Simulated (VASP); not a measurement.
# Al2H (Pnnm) in VASP: relaxation of cell and atoms with PBE

Aim: the relaxation of cell and atoms of Al2H with PBE.

Program: VASP 6.6.1. These are calculated values, not measurements. Logs are shortened: lines on timing, memory, paths and dates and some standing lists are left out, and cuts for length are marked.

## 1. The cell of the first run

Symmetry: Pnnm, No. 58, orthorhombic system. Conventional cell: a = 4.783 Å, b = 5.212 Å, c = 3.195 Å, α = 90.00°, β = 90.00°, γ = 90.00°. Al (site symmetry m) has 3 H at 2.14 to 2.17 Å and 12 Al at 2.85 to 3.20 Å within 3.2 Å. H (site symmetry 2/m) has 6 Al at 2.14 to 2.17 Å within 2.8 Å.

The cell was generated, and may not be a known phase.

## 2. Relaxation of cell and atoms, PBE

File INCAR:

```
SYSTEM = Al2H
ALGO     = Normal         ! electronic algorithm
EDIFF    = 1E-7           ! SCF threshold, eV
EDIFFG   = -0.08          ! ionic threshold
ENCUT    = 500            ! plane-wave cutoff, eV
GGA      = PE             ! functional
GGA_COMPAT= .FALSE.      
IBRION   = 2              ! ionic algorithm
ISIF     = 3              ! what is computed and relaxed
ISMEAR   = 0              ! smearing method
LASPH    = .TRUE.         ! aspherical terms in the spheres
LCHARG   = .FALSE.        ! write CHGCAR
LREAL    = .FALSE.        ! projectors in reciprocal space
LWAVE    = .FALSE.        ! write WAVECAR
NELM     = 120            ! most SCF steps
NELMIN   = 4            
NSW      = 36             ! ionic steps
PREC     = Accurate       ! precision mode
SIGMA    = 0.2            ! smearing width, eV
```

File KPOINTS:

```
k-points
0
G
  4 3 5
  0 0 0
```

File POSCAR:

```
Al2H
1.0
    4.7834645200      0.0000000000      0.0000000000
    0.0000000000      5.2117604000      0.0000000000
    0.0000000000      0.0000000000      3.1951744100
Al H
4 2
Direct
    0.7547627700      0.1557776300      0.5000000000
    0.2452372300      0.8442223700      0.5000000000
    0.7452372300      0.6557776300      0.0000000000
    0.2547627700      0.3442223700      0.0000000000
    0.5000000000      0.5000000000      0.5000000000
    0.0000000000      0.0000000000      0.0000000000
```

Potentials or basis: VASP PAW PBE potentials, release 64 (Al, H).

Launch:

```bash
cat potpaw_PBE.64/Al/POTCAR potpaw_PBE.64/H/POTCAR > POTCAR
mpirun -np 1 vasp_std > vasp.out
```

OUTCAR:

```text
SYSTEM = Al2H
   EDIFF = 1E-7
   EDIFFG = -0.08
   ENCUT = 500
   GGA = PE
   IBRION = 2
   ISIF = 3
   ISMEAR = 0
   LASPH = .TRUE.
   LREAL = .FALSE.
   NELM = 120
   NELMIN = 4
   NSW = 36
   PREC = Accurate

 ion  position               nearest neighbor table
   1  0.755  0.156  0.500-   2 2.85   2 2.93   4 3.04   4 3.04   4 3.04   4 3.04   3 3.06   3 3.06
                             3 3.06   3 3.06
   2  0.245  0.844  0.500-   1 2.85   1 2.93   3 3.04   3 3.04   3 3.04   3 3.04   4 3.06   4 3.06
                             4 3.06   4 3.06
   3  0.745  0.656  0.000-   4 2.85   4 2.93   2 3.04   2 3.04   2 3.04   2 3.04   1 3.06   1 3.06
                             1 3.06   1 3.06
   4  0.255  0.344  0.000-   3 2.85   3 2.93   1 3.04   1 3.04   1 3.04   1 3.04   2 3.06   2 3.06
                             2 3.06   2 3.06
   5  0.500  0.500  0.500-
   6  0.000  0.000  0.000-

  LATTYP: Found a simple orthorhombic cell.
 ALAT       =     3.1951744100
 B/A-ratio  =     1.4970902699
 C/A-ratio  =     1.6311348713

  Lattice vectors:

 A1 = (   0.0000000000,   0.0000000000,   3.1951744100)
 A2 = (   4.7834645200,   0.0000000000,   0.0000000000)
 A3 = (   0.0000000000,   5.2117604000,   0.0000000000)

Analysis of symmetry for initial positions (statically):
=====================================================================
 Subroutine PRICEL returns:
 Original cell was already a primitive cell.

 Routine SETGRP: Setting up the symmetry group for a
 simple orthorhombic supercell.

 Subroutine GETGRP returns: Found  8 space group operations
 (whereof  4 operations were pure point group operations)
 out of a pool of  8 trial point group operations.

The static configuration has the point symmetry C_2h.
 The point group associated with its full space group is D_2h.

Analysis of symmetry for dynamics (positions and initial velocities):
=====================================================================
 Subroutine PRICEL returns:
 Original cell was already a primitive cell.

 Routine SETGRP: Setting up the symmetry group for a
 simple orthorhombic supercell.

 Subroutine GETGRP returns: Found  8 space group operations
 (whereof  4 operations were pure point group operations)
 out of a pool of  8 trial point group operations.

The dynamic configuration has the point symmetry C_2h.
 The point group associated with its full space group is D_2h.

 Subroutine INISYM returns: Found  8 space group operations
 (whereof  4 operations are pure point group operations),
 and found     1 'primitive' translations

----------------------------------------------------------------------------------------

                                     Primitive cell

  volume of cell :      79.6566

  direct lattice vectors                    reciprocal lattice vectors
     4.783464520  0.000000000  0.000000000     0.209053500  0.000000000  0.000000000
     0.000000000  5.211760400  0.000000000     0.000000000  0.191873748  0.000000000
     0.000000000  0.000000000  3.195174410     0.000000000  0.000000000  0.312971961

  length of vectors
     4.783464520  5.211760400  3.195174410     0.209053500  0.191873748  0.312971961

  position of ions in fractional coordinates (direct lattice)
     0.754762770  0.155777630  0.500000000
     0.245237230  0.844222370  0.500000000
     0.745237230  0.655777630  0.000000000
     0.254762770  0.344222370  0.000000000
     0.500000000  0.500000000  0.500000000
     0.000000000  0.000000000  0.000000000

  ion indices of the primitive-cell ions
   primitive index   ion index
                 1           1
                 2           2
                 3           3
                 4           4
                 5           5
                 6           6

----------------------------------------------------------------------------------------

 KPOINTS: k-points

Automatic generation of k-mesh.
 Grid dimensions read from file:
 generate k-points for:    4    3    5

 Generating k-lattice:

  Cartesian coordinates                     Fractional coordinates (reciprocal lattice)
     0.052263375  0.000000000  0.000000000     0.250000000  0.000000000  0.000000000
     0.000000000  0.063957916  0.000000000     0.000000000  0.333333333  0.000000000
     0.000000000  0.000000000  0.062594392     0.000000000  0.000000000  0.200000000

  Length of vectors
     0.052263375  0.063957916  0.062594392

  Shift w.r.t. Gamma in fractional coordinates (k-lattice)
     0.000000000  0.000000000  0.000000000

 Subroutine IBZKPT returns following result:
 ===========================================

 Found     18 irreducible k-points:

 Following reciprocal coordinates:
            Coordinates               Weight
  0.000000  0.000000  0.000000      1.000000
  0.250000  0.000000  0.000000      2.000000
  0.500000  0.000000  0.000000      1.000000
  0.000000  0.333333  0.000000      2.000000
  0.250000  0.333333  0.000000      4.000000
  0.500000  0.333333  0.000000      2.000000
[... 10 lines left out ...]
  0.250000  0.333333  0.400000      8.000000
  0.500000  0.333333  0.400000      4.000000
   k-points           NKPTS =     18   k-points in BZ     NKDIM =     18   number of bands    NBANDS=     11
   number of dos      NEDOS =    301   number of ions     NIONS =      6
   total plane-waves  NPLWV =  34560
   dimension x,y,z NGX =    36 NGY =   40 NGZ =   24
   dimension x,y,z NGXF=    72 NGYF=   80 NGZF=   48
   ions per type =               4   2
   NGX,Y,Z   is equivalent  to a cutoff of  12.51, 12.76, 12.49 a.u.
   NGXF,Y,Z  is equivalent  to a cutoff of  25.02, 25.52, 24.97 a.u.
 SYSTEM =  Al2H
   PREC   = accura    normal or accurate (medium, high low for compatibility)
   ISTART =      0    job   : 0-new  1-cont  2-samecut
   ICHARG =      2    charge: 1-file 2-atom 10-const
   ISPIN  =      1    spin polarized calculation?
   LNONCOLLINEAR =      F non collinear calculations
   LSORBIT =      F    spin-orbit coupling
   LASPH  =      T    aspherical Exc in radial PAW
   ENCUT  =  500.0 eV  36.75 Ry    6.06 a.u.   8.72  9.50  5.83*2*pi/ulx,y,z
   NELM   =    120;   NELMIN=  4; NELMDL= -5     # of ELM steps
   EDIFF  = 0.1E-06   stopping-criterion for ELM
   LREAL  =      F    real-space projection
   EDIFFG = -.8E-01   stopping-criterion for IOM
   NSW    =     36    number of steps for IOM
   IBRION =      2    ionic relax: 0-MD 1-quasi-New 2-CG
   NFREE  =      1    steps in history (QN), initial steepest desc. (CG)
   ISIF   =      3    stress and relaxation
   ISYM   =      2    0-nonsym 1-usesym 2-fastsym
   POTIM  = 0.5000    time-step for ionic-motion
   TEBEG  =    0.0;   TEEND  =   0.0 temperature during run
   PSTRESS=    0.0 pullay stress
   NELECT =      14.0000    total number of electrons
   NUPDOWN=      -1.0000    fix difference up-down
   EMIN   =  10.00;   EMAX   =-10.00  energy-range for DOS
   EFERMI =   0.00;   METHOD = LEGACY
   ISMEAR =     0;   SIGMA  =   0.20  broadening in eV -4-tet -1-fermi 0-gaus
   EFERMI_NEDOS =   21; number of points for ismear=-14 and -15
   IALGO  =     38    algorithm
   IMIX   =      4    mixing-type and parameters
     AMIX     =   0.40;   BMIX     =  1.00
     AMIX_MAG =   1.60;   BMIX_MAG =  1.00
  volume/ion in A,a.u.               =      13.28        89.59
  Fermi-wavevector in a.u.,A,eV,Ry     =   0.917016  1.732909 11.441393  0.840919
  Thomas-Fermi vector in A             =   2.041937
   LORBIT       =      0    0 simple, 1 ext, 2 COOP (PROOUT), +10 PAW based schemes
   GGA     = PE    functional components
   LHFCALC =     F    Hartree Fock is set to
   AEXX    =    0.0000 exact exchange contribution
   IVDW    =     0    specifies the selected vdW correction
   LEPSILON=     F    determine dielectric tensor
   LRPA    =     F    only Hartree local field effects (RPA)
 conjugate gradient relaxation of ions
 non-spin polarized calculation
 Gauss-broadening in eV      SIGMA  =   0.20
  energy-cutoff  :      500.00
  volume of cell :       79.66
 maximum number of plane-waves:      2036
 NGX is ok and might be reduce to    36

--------------------------------------- Ionic step        1  -------------------------------------------

 number of electron      13.9999999 magnetization

 Free energy of the ion-electron system (eV)
  ---------------------------------------------------
  ext. energy  EPLUGINS =         0.00000000
  ---------------------------------------------------
  free energy    TOTEN  =       -19.79475854 eV

  energy without entropy =      -19.74186194  energy(sigma->0) =      -19.76831024

 E-fermi :   6.6142     XC(G=0):  -9.8711

 val. band max:        6.6080251149   @ k =   0.2500   0.3333   0.4000
 cond. band min:       6.6313621162   @ k =   0.0000   0.0000   0.4000
 fundamental gap:      0.0233370014
 Fermi energy:         6.6142196380

 k-point     1 :       0.0000    0.0000    0.0000
  band No.  band energies     occupation
      1      -4.6246      2.00000
      2      -1.0506      2.00000
      3       1.5998      2.00000
      4       2.6603      2.00000
      5       2.7244      2.00000
      6       5.3575      2.00000
      7       7.3283      0.00000
      8       7.6844      0.00000
      9       8.3232      0.00000
     10       9.4324      0.00000
     11       9.8475      0.00000
[... 349 lines left out ...]
  FREE ENERGIE OF THE ION-ELECTRON SYSTEM (eV)
  ---------------------------------------------------
  free  energy   TOTEN  =       -19.9614783676 eV

  energy  without entropy=      -19.9063706539  energy(sigma->0) =      -19.93392451

[... ionic steps 4 to 11 ...]

--------------------------------------- Ionic step       12  -------------------------------------------

 number of electron      13.9999998 magnetization

------------------------ aborting loop because EDIFF is reached ----------------------------------------

  FORCE on cell =-STRESS in cart. coord.  units (eV):
  Direction    XX          YY          ZZ          XY          YZ          ZX
  --------------------------------------------------------------------------------------
  -------------------------------------------------------------------------------------
  Total        0.7069707      0.3880337     -0.5202842      0.0000000      0.0000000      0.0000000
  in kB       15.3199178      8.4086145    -11.2744584      0.0000000      0.0000000      0.0000000
  external PRESSURE =       4.1513579 kB  Pullay stress =       0.0000000 kB
[... 65 lines left out ...]
  energy  without entropy=      -20.1569446774  energy(sigma->0) =      -20.16735498

--------------------------------------- Ionic step       14  -------------------------------------------

 number of electron      13.9999997 magnetization

 Free energy of the ion-electron system (eV)
  ---------------------------------------------------
  ext. energy  EPLUGINS =         0.00000000
  ---------------------------------------------------
  free energy    TOTEN  =       -20.17891185 eV

  energy without entropy =      -20.15809174  energy(sigma->0) =      -20.16850179

 E-fermi :   7.1543     XC(G=0): -10.1032

 val. band max:        7.1469351085   @ k =   0.0000   0.3333   0.4000
 cond. band min:       7.4359583733   @ k =   0.0000   0.0000   0.4000
 fundamental gap:      0.2890232647
 Fermi energy:         7.1542833188

 k-point     1 :       0.0000    0.0000    0.0000
  band No.  band energies     occupation
      1      -4.3965      2.00000
      2      -0.4712      2.00000
      3       1.2695      2.00000
      4       3.4555      2.00000
      5       5.1998      2.00000
      6       6.4100      2.00000
      7       8.1830      0.00000
      8       8.8642      0.00000
      9       9.3043      0.00000
     10       9.8083      0.00000
     11      10.7901      0.00000
[... 269 lines left out ...]
  FREE ENERGIE OF THE ION-ELECTRON SYSTEM (eV)
  ---------------------------------------------------
  free  energy   TOTEN  =       -20.1789118478 eV

  energy  without entropy=      -20.1580917394  energy(sigma->0) =      -20.16850179

 reached required accuracy - stopping structural energy minimisation
```

Run time: 2.4 min. Hardware: 1 thread of Intel Xeon 8481C, shared host; peak memory 0.18 GiB.

Results:

| Property | Result |
| --- | --- |
| Free energy | -20.1789 eV |
| Relaxed volume | 12.40 Å³/atom |
| Relaxed cell | a = 4.208 Å, b = 5.381 Å, c = 3.285 Å, α = 90.00°, β = 90.00°, γ = 90.00° |
| Space group after relaxing (to 0.1 Å) | Pnnm (No. 58) |
| Energy gained by relaxing | 64.0 meV/atom |
| Ionic steps | 14 |
| Pressure after relaxing | -0.3 GPa |
| Largest force after relaxing | 0.057 eV/Å |
| Band gap on the k mesh | zero (bands 7 and 8 overlap by 5.38 eV) |

Forces in eV/Å, atoms in the order of the input:
```
Al   0.048  0.031  0.000
Al  -0.048 -0.031  0.000
Al  -0.048  0.031  0.000
Al   0.048 -0.031  0.000
H    0.000  0.000  0.000
H    0.000  0.000  0.000
```

Stress tensor (GPa, compression positive):
```
-0.80  0.00  0.00
 0.00 -0.01  0.00
 0.00  0.00 -0.24
```

Step by step:
| step | energy change (eV) | largest force (eV/Å) | pressure (GPa) | volume (Å³) |
| --- | --- | --- | --- | --- |
| 1 | 0.0000 | 0.2687 | -5.39 | 79.66 |
| 2 | -0.1447 | 0.2967 | -1.59 | 74.61 |
| 3 | -0.1667 | 0.3014 | 0.79 | 72.17 |
| 4 | -0.1669 | 0.3015 | 1.04 | 71.92 |
| 5 | -0.2072 | 0.2307 | 1.11 | 71.89 |
| 6 | -0.2951 | 0.1823 | 1.54 | 71.71 |
| 7 | -0.2040 | 0.5158 | 5.54 | 70.93 |
| 8 | -0.3272 | 0.2315 | 2.05 | 71.56 |
| 9 | -0.3310 | 0.3333 | 3.01 | 71.35 |
| 10 | -0.3354 | 0.2820 | 2.48 | 71.45 |
| 11 | -0.3709 | 0.1980 | 0.99 | 73.14 |
| 12 | -0.3749 | 0.1592 | 0.42 | 73.94 |
| 13 | -0.3830 | 0.0914 | -0.09 | 74.22 |
| 14 | -0.3842 | 0.0567 | -0.35 | 74.38 |

Final structure:
```xyz
6
Lattice="4.2076 0.0000 0.0000 0.0000 5.3815 0.0000 0.0000 0.0000 3.2850" Properties=species:S:1:pos:R:3 pbc="T T T"
Al    3.0671    0.9387    1.6425
Al    1.1405    4.4428    1.6425
Al    3.2443    3.6294    0.0000
Al    0.9633    1.7521    0.0000
H     2.1038    2.6907    1.6425
H     0.0000    0.0000    0.0000
```

Levels at points of the mesh, in eV from the Fermi level:
| k point | band 3 | band 4 | band 5 | band 6 | band 7 | band 8 | band 9 | band 10 | band 11 |
| --- | --- | --- | --- | --- | --- | --- | --- | --- | --- |
| (0.00, 0.00, 0.00) | -5.88 | -3.70 | -1.95 | -0.74 | 1.03 | 1.71 | 2.15 | 2.65 | 3.64 |
| (0.50, 0.00, 0.00) | -4.75 | -4.75 | -3.84 | -3.84 | 3.46 | 3.46 | 3.56 | 3.56 | 7.06 |

Caveat: the k points lie up to 0.39 Å⁻¹ apart in the final cell, too coarse for converged energies and pressures of a metal; the relaxation stopped at a loose force limit of 0.08 eV/Å, so its end isn't a converged minimum.

The gap in the log of VASP goes by the Fermi energy; the results here count the filled bands.